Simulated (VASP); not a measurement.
# CsCl (Pm-3m) in VASP: a series of runs

CsCl is run at these levels: PBEsol; tasks: vibrations by perturbation theory.

Program: VASP 6.6.1. These are calculated values, not measurements. Logs are shortened: lines on timing, memory, paths and dates and some standing lists are left out, and cuts for length are marked.

## (1) The cell of the first run

The structure is cubic, space group Pm-3m (No. 221). The conventional cell has a = 4.065 Å, b = 4.065 Å, c = 4.065 Å, α = 90.00°, β = 90.00°, γ = 90.00°. Cs (site symmetry m-3m) has 8 Cl at 3.52 Å and 6 Cs at 4.07 Å within 4.6 Å. Within 4.6 Å of Cl (site symmetry m-3m) lie 8 Cs at 3.52 Å and 6 Cl at 4.07 Å.

## (2) Vibrations by perturbation theory, PBEsol

File INCAR:

```
PREC     = Accurate       # precision mode
ENCUT    = 500            # plane-wave cutoff, eV
EDIFF    = 1E-8           # SCF threshold, eV
ISMEAR   = 0              # smearing method
SIGMA    = 0.01           # smearing width, eV
LREAL    = False          # projectors in reciprocal space
LASPH    = True           # aspherical terms in the spheres
NELM     = 120            # most SCF steps
ALGO     = Normal         # electronic algorithm
ISIF     = 2              # what is computed and relaxed
LWAVE    = False          # write WAVECAR
LCHARG   = False          # write CHGCAR
GGA      = PS             # functional
NBANDS   = 15             # bands
IBRION   = 8              # ionic algorithm
NSW      = 1              # ionic steps
GGA_COMPAT= False
```

File KPOINTS:

```
Automatic mesh
0
Gamma
  6 6 6
```

File POSCAR:

```
CsCl
1.0
    4.0653439108      0.0000000000      0.0000000000
    0.0000000000      4.0653439108      0.0000000000
    0.0000000000      0.0000000000      4.0653439108
Cs Cl
1 1
Direct
    0.0000000000      0.0000000000      0.0000000000
    0.5000000000      0.5000000000      0.5000000000
```

Potentials or basis: VASP PAW PBE potentials, release 64 (Cs_sv, Cl).

Launch:

```
cat potpaw_PBE.64/Cs_sv/POTCAR potpaw_PBE.64/Cl/POTCAR > POTCAR
mpirun -np 1 vasp_std > vasp.out
```

OUTCAR:

```text
PREC = Accurate
   ENCUT = 500
   EDIFF = 1E-8
   ISMEAR = 0
   LREAL = False
   LASPH = True
   NELM = 120
   ISIF = 2
   GGA = PS
   IBRION = 8
   NSW = 1

 ion  position               nearest neighbor table
   1  0.000  0.000  0.000-
   2  0.500  0.500  0.500-

  LATTYP: Found a simple cubic cell.
 ALAT       =     4.0653439108

  Lattice vectors:

 A1 = (   4.0653439108,   0.0000000000,   0.0000000000)
 A2 = (   0.0000000000,   4.0653439108,   0.0000000000)
 A3 = (   0.0000000000,   0.0000000000,   4.0653439108)

Analysis of symmetry for initial positions (statically):
=====================================================================
 Subroutine PRICEL returns:
 Original cell was already a primitive cell.

 Routine SETGRP: Setting up the symmetry group for a
 simple cubic supercell.

 Subroutine GETGRP returns: Found 48 space group operations
 (whereof 48 operations were pure point group operations)
 out of a pool of 48 trial point group operations.

The static configuration has the point symmetry O_h .

Analysis of symmetry for dynamics (positions and initial velocities):
=====================================================================
 Subroutine PRICEL returns:
 Original cell was already a primitive cell.

 Routine SETGRP: Setting up the symmetry group for a
 simple cubic supercell.

 Subroutine GETGRP returns: Found 48 space group operations
 (whereof 48 operations were pure point group operations)
 out of a pool of 48 trial point group operations.

The dynamic configuration has the point symmetry O_h .

 Subroutine INISYM returns: Found 48 space group operations
 (whereof 48 operations are pure point group operations),
 and found     1 'primitive' translations

----------------------------------------------------------------------------------------

                                     Primitive cell

  volume of cell :      67.1880

  direct lattice vectors                    reciprocal lattice vectors
     4.065343911  0.000000000  0.000000000     0.245981649  0.000000000  0.000000000
     0.000000000  4.065343911  0.000000000     0.000000000  0.245981649  0.000000000
     0.000000000  0.000000000  4.065343911     0.000000000  0.000000000  0.245981649

  length of vectors
     4.065343911  4.065343911  4.065343911     0.245981649  0.245981649  0.245981649

  position of ions in fractional coordinates (direct lattice)
     0.000000000  0.000000000  0.000000000
     0.500000000  0.500000000  0.500000000

  ion indices of the primitive-cell ions
   primitive index   ion index
                 1           1
                 2           2

----------------------------------------------------------------------------------------

 KPOINTS: Automatic mesh

Automatic generation of k-mesh.
 Grid dimensions read from file:
 generate k-points for:    6    6    6

 Generating k-lattice:

  Cartesian coordinates                     Fractional coordinates (reciprocal lattice)
     0.040996942  0.000000000  0.000000000     0.166666667  0.000000000  0.000000000
     0.000000000  0.040996942  0.000000000     0.000000000  0.166666667  0.000000000
     0.000000000  0.000000000  0.040996942     0.000000000  0.000000000  0.166666667

  Length of vectors
     0.040996942  0.040996942  0.040996942

  Shift w.r.t. Gamma in fractional coordinates (k-lattice)
     0.000000000  0.000000000  0.000000000

 Subroutine IBZKPT returns following result:
 ===========================================

 Found     20 irreducible k-points:

 Following reciprocal coordinates:
[... 74 lines left out ...]
 maximum number of plane-waves:      1743
 NGX is ok and might be reduce to    30

--------------------------------------- Ionic step        1  -------------------------------------------

 number of electron      16.0000008 magnetization

 Free energy of the ion-electron system (eV)
  ---------------------------------------------------
  ext. energy  EPLUGINS =         0.00000000
  ---------------------------------------------------
  free energy    TOTEN  =        -6.84492833 eV

  energy without entropy =       -6.84492833  energy(sigma->0) =       -6.84492833

 E-fermi :  -0.0380     XC(G=0):  -8.6740

 val. band max:       -0.1819688837   @ k =   0.0000   0.0000   0.0000
 cond. band min:       5.0294541935   @ k =   0.0000   0.0000   0.0000
 fundamental gap:      5.2114230772
 Fermi energy:        -0.0380182593

 k-point     1 :       0.0000    0.0000    0.0000
  band No.  band energies     occupation
      1     -19.5053      2.00000
      2     -12.3989      2.00000
      3      -5.9443      2.00000
      4      -5.9443      2.00000
      5      -5.9443      2.00000
      6      -0.1820      2.00000
      7      -0.1820      2.00000
      8      -0.1820      2.00000
      9       5.0295      0.00000
     10       5.0295      0.00000
     11       5.0562      0.00000
     12       9.9634      0.00000
     13       9.9634      0.00000
     14       9.9634      0.00000
[... 331 lines left out ...]
      4      -6.5421      2.00000
      5      -6.5421      2.00000
      6      -1.4303      2.00000
      7      -1.4303      2.00000
      8      -1.4303      2.00000
      9       8.4158      0.00000
     10       8.4158      0.00000
     11       8.4158      0.00000
     12      10.4294      0.00000
     13      10.4294      0.00000
     14      10.4294      0.00000
     15      12.6387      0.00000

------------------------ aborting loop because EDIFF is reached ----------------------------------------

  FORCE on cell =-STRESS in cart. coord.  units (eV):
  Direction    XX          YY          ZZ          XY          YZ          ZX
  --------------------------------------------------------------------------------------
  -------------------------------------------------------------------------------------
  Total        0.0362040      0.0362040      0.0362040      0.0000000      0.0000000      0.0000000
  in kB        0.8633269      0.8633269      0.8633269      0.0000000      0.0000000      0.0000000
  external PRESSURE =       0.8633269 kB  Pullay stress =       0.0000000 kB

 VOLUME and BASIS-vectors are now :
 -----------------------------------------------------------------------------
  energy-cutoff  :      500.00
  volume of cell :       67.19
      direct lattice vectors                 reciprocal lattice vectors
     4.065343911  0.000000000  0.000000000     0.245981649  0.000000000  0.000000000
     0.000000000  4.065343911  0.000000000     0.000000000  0.245981649  0.000000000
     0.000000000  0.000000000  4.065343911     0.000000000  0.000000000  0.245981649

 POSITION                                       TOTAL-FORCE (eV/Angst)
 -----------------------------------------------------------------------------------
      0.00000      0.00000      0.00000         0.000000      0.000000      0.000000
      2.03267      2.03267      2.03267         0.000000      0.000000      0.000000
 -----------------------------------------------------------------------------------
    total drift:                                0.000000      0.000000     -0.000000

  FREE ENERGIE OF THE ION-ELECTRON SYSTEM (eV)
  ---------------------------------------------------
  free  energy   TOTEN  =        -6.8449283331 eV

  energy  without entropy=       -6.8449283331  energy(sigma->0) =       -6.84492833

[... ionic steps 2 to 3 ...]

--------------------------------------- Ionic step        4  -------------------------------------------

------------------------ aborting loop because EDIFF is reached ----------------------------------------

[... ionic steps 5 to 6 ...]

--------------------------------------- Ionic step        7  -------------------------------------------

 Free energy of the ion-electron system (eV)
  ---------------------------------------------------
  ---------------------------------------------------
  free energy    TOTEN  =        -0.19811425 eV

  energy without entropy =       -0.19811425

------------------------ aborting loop because EDIFF is reached ----------------------------------------

 INTERNAL STRAIN TENSOR  FOR ION    2  DIRECTION 1   (eV/Angst):
 -----------------------------------------------------------------------------
     0.01545 -0.00000  0.00000
     0.00000  0.00080  0.00000
    -0.00000  0.00000  0.00080

 INTERNAL STRAIN TENSOR FOR ION    2 for displacements in x,y,z  (eV/Angst):
          X           Y           Z          XY          YZ          ZX
  --------------------------------------------------------------------------------
  x     0.00000     0.00000     0.00000     0.00000     0.00000     0.00000
  y     0.00000     0.00000     0.00000     0.00000     0.00000     0.00000
  z     0.00000     0.00000     0.00000     0.00000     0.00000     0.00000

 SECOND DERIVATIVES (NOT SYMMETRIZED)
 ------------------------------------
               1X          1Y          1Z          2X          2Y          2Z
  1X    -0.941765   -0.000000    0.000000    0.941765    0.000000   -0.000000
  1Y    -0.000000   -0.941765    0.000000    0.000000    0.941765   -0.000000
  1Z     0.000000   -0.000000   -0.941765    0.000000    0.000000    0.941765
  2X     0.939887    0.000000    0.000000   -0.939887    0.000000   -0.000000
  2Y     0.000000    0.939887    0.000000   -0.000000   -0.939887    0.000000
  2Z     0.000000    0.000000    0.939887    0.000000   -0.000000   -0.939887

 Eigenvectors and eigenvalues of the dynamical matrix
 ----------------------------------------------------

   1 f  =    2.865507 THz    18.004511 2PiTHz   95.583021 cm-1    11.850779 meV
             X         Y         Z           dx          dy          dz
      0.000000  0.000000  0.000000     0.459260   -0.000000    0.000000
      2.032672  2.032672  2.032672    -0.888302   -0.000000    0.000000
[... 21 lines left out ...]
   6 f/i=    0.001166 THz     0.007329 2PiTHz    0.038906 cm-1     0.004824 meV
             X         Y         Z           dx          dy          dz
      0.000000  0.000000  0.000000    -0.777146    0.420999   -0.088797
      2.032672  2.032672  2.032672    -0.401791    0.217660   -0.045909

--------------------------------------------------------------------------------------------------------

 ELASTIC MODULI CONTR FROM IONIC RELAXATION (kBar)
 Direction    XX          YY          ZZ          XY          YZ          ZX
 --------------------------------------------------------------------------------
 XX           0.0000      0.0000      0.0000      0.0000      0.0000      0.0000
 YY           0.0000      0.0000      0.0000      0.0000      0.0000      0.0000
 ZZ           0.0000      0.0000      0.0000      0.0000      0.0000      0.0000
 XY           0.0000      0.0000      0.0000      0.0000      0.0000      0.0000
 YZ           0.0000      0.0000      0.0000      0.0000      0.0000      0.0000
 ZX           0.0000      0.0000      0.0000      0.0000      0.0000      0.0000
 --------------------------------------------------------------------------------
```

Wall time 2 min (1 thread of Intel Xeon Platinum 8259CL at 2.50GHz (Skylake/Cascade Lake), shared host); peak memory 0.24 GiB.

What came out:

```yaml
Highest_phonon_frequency_at_Γ_LO-TO_splitting_left_out: 96 cm⁻¹
```

Phonon frequencies in cm⁻¹ (negative: imaginary):
| q point | frequencies |
| --- | --- |
| (0.000, 0.000, 0.000) | 0 0 0 96 96 96 |

Caveat: the PAW data sets were made with another functional, which shifts forces and pressure a little; spin-orbit coupling is left out, which moves the levels of the heavy elements.

(Part 1 of 2 ends here.)
